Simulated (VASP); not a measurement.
The system is Li3O2.

```
CELL_PARAMETERS angstrom
4.90555 0.00000 0.00000
0.00000 4.90555 0.00000
0.00000 0.00000 4.90555
ATOMIC_POSITIONS crystal
Li 0.00000 0.50000 0.50000
Li 0.00000 0.50000 0.00000
Li 0.50000 0.00000 0.50000
Li 0.00000 0.00000 0.50000
Li 0.50000 0.00000 0.00000
Li 0.50000 0.50000 0.00000
O 0.25000 0.25000 0.25000
O 0.25000 0.75000 0.75000
O 0.75000 0.75000 0.25000
O 0.75000 0.25000 0.75000
```

* Program: VASP 6.6.1
* Task: relaxation of cell and atoms
* Functional: PBE
* Potentials or basis: VASP PAW PBE potentials, release 64 (Li_sv, O)
* Cutoff: 750 eV
* k mesh: 4 × 4 × 4
* Occupations: gaussian, width 0.1 eV
* Spin: collinear spin, ferromagnetic start
* Starting moments: [0.0, 0.0, 0.0, 0.0, 0.0, 0.0, 0.5, 0.5, 0.5, 0.5] μB

At the start: pressure -9.5 GPa; volume 11.80 Å³/atom.

**Question.** How do energy, volume and symmetry change on relaxing?

**Answer.** Over 4 steps the energy falls by 82.5 meV/atom and the volume is 9.44 Å³/atom (-20.0 %); space group Pn-3m (No. 224, to 0.1 Å) before and after; moment 2.00 μB per cell.

The path:
| step | energy change (eV) | largest force (eV/Å) | pressure (GPa) | volume (Å³) |
| --- | --- | --- | --- | --- |
| 1 | 0.0000 | 0.0000 | -9.49 | 118.05 |
| 2 | -0.5766 | 0.0000 | -6.17 | 106.50 |
| 3 | -0.8168 | 0.0000 | -1.36 | 96.78 |
| 4 | -0.8253 | 0.0000 | 0.20 | 94.45 |

Final structure:
```
Li O
1.0
     4.55403    0.00000    0.00000
     0.00000    4.55403    0.00000
     0.00000    0.00000    4.55403
Li O
6 4
Direct
  0.00000 0.50000 0.50000
  0.00000 0.50000 0.00000
  0.50000 0.00000 0.50000
  0.00000 0.00000 0.50000
  0.50000 0.00000 0.00000
  0.50000 0.50000 0.00000
  0.25000 0.25000 0.25000
  0.25000 0.75000 0.75000
  0.75000 0.75000 0.25000
  0.75000 0.25000 0.75000
```

Caveat: the volume moved by over 15 % at a fixed basis, so the end points are rough.

The PBE cell relaxation behind this (10 atoms in its input) took 10 min of wall time on one MPI rank of virtual AMD Turin. Launch command: `mpirun -np 1 vasp_std > vasp.out`. The host was shared with other jobs.
